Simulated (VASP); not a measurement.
Wanted: the native input for a VASP 6.6.1 run.

```
Task                   : single point
Functional             : r2SCAN
Potentials or basis    : VASP PAW PBE potentials, release 64 (Na_pv, N, O, Mo_sv)
Cutoff                 : 520 eV
k mesh                 : 6 × 6 × 6
Occupations            : fermi-dirac, width 0.0664 eV
Spin                   : no spin polarisation
Dipole correction      : no
Further INCAR settings : ALGO = Normal; EDIFF = 1e-06; NBANDS = 45
```

Na3MoN3O3:

```
Na N O Mo
1.0
     0.00000   -3.16896    4.55895
     2.67765   -1.69484   -4.55895
     5.75622    0.00000    0.00000
Na N O Mo
3 3 3 1
Direct
  0.22750 0.45500 0.31750
  0.73490 0.46980 0.79530
  0.51000 0.02000 0.47000
  0.82460 0.95660 0.69080
  0.35260 0.17720 0.69080
  0.13200 0.48460 0.69080
  0.25420 0.15480 0.15330
  0.69190 0.94610 0.15330
  0.90060 0.59250 0.15330
  0.00000 0.00000 0.00000
```

These files were run (other wordings do the same):

POSCAR

```
Na3MoN3O3
1.0
    0.0000000000     -3.1689590000      4.5589500000
    2.6776520000     -1.6948410000     -4.5589500000
    5.7562230000      0.0000000000      0.0000000000
Na N O Mo
3 3 3 1
Direct
    0.2275000000      0.4550000000      0.3175000000
    0.7349000000      0.4698000000      0.7953000000
    0.5100000000      0.0200000000      0.4700000000
    0.8246000000      0.9566000000      0.6908000000
    0.3526000000      0.1772000000      0.6908000000
    0.1320000000      0.4846000000      0.6908000000
    0.2542000000      0.1548000000      0.1533000000
    0.6919000000      0.9461000000      0.1533000000
    0.9006000000      0.5925000000      0.1533000000
    0.0000000000      0.0000000000      0.0000000000
```

INCAR.step1

```
PREC = Accurate
ENCUT = 520
ISMEAR = -1
SIGMA = 0.0664
LREAL = F
LASPH = T
NELM = 60
NBANDS = 45
GGA = PE
ALGO = Normal
EDIFF = 1E-4
LWAVE = T
LCHARG = F
```

INCAR.step2

```
PREC = Accurate
ENCUT = 520
EDIFF = 1E-6
ISMEAR = -1
SIGMA = 0.0664
LREAL = F
LASPH = T
NELM = 60
ALGO = Normal
ISIF = 2
LWAVE = F
LCHARG = T
METAGGA = R2SCAN
LMIXTAU = T
LELF = T
LVHAR = T
NBANDS = 45
ISTART = 1
```

KPOINTS

```
Automatic mesh
0
Gamma
  6 6 6
```

Potentials or basis: VASP PAW PBE potentials, release 64 (Na_pv, N, O, Mo_sv).

Command:

```sh
$ cat potpaw_PBE.64/Na_pv/POTCAR potpaw_PBE.64/N/POTCAR potpaw_PBE.64/O/POTCAR potpaw_PBE.64/Mo_sv/POTCAR > POTCAR
$ cp INCAR.step1 INCAR
$ mpirun -np 1 vasp_std > vasp.out
$ cp INCAR.step2 INCAR
$ mpirun -np 1 vasp_std > vasp.out
```

It gave:

The pressure is 9.1 GPa and the largest force is 3.220 eV/Å. The band gap on the k mesh is 0.45 eV (least direct gap 0.51 eV).

Caveat: the stress differs along the axes, from 7 to 13 GPa; the PAW data sets were made with another functional, which shifts forces and pressure a little.

It took 14 min on 1 thread of Intel(R) Xeon(R) Platinum 8488C (Sapphire Rapids), with other jobs on the host, peak memory 0.42 GiB.
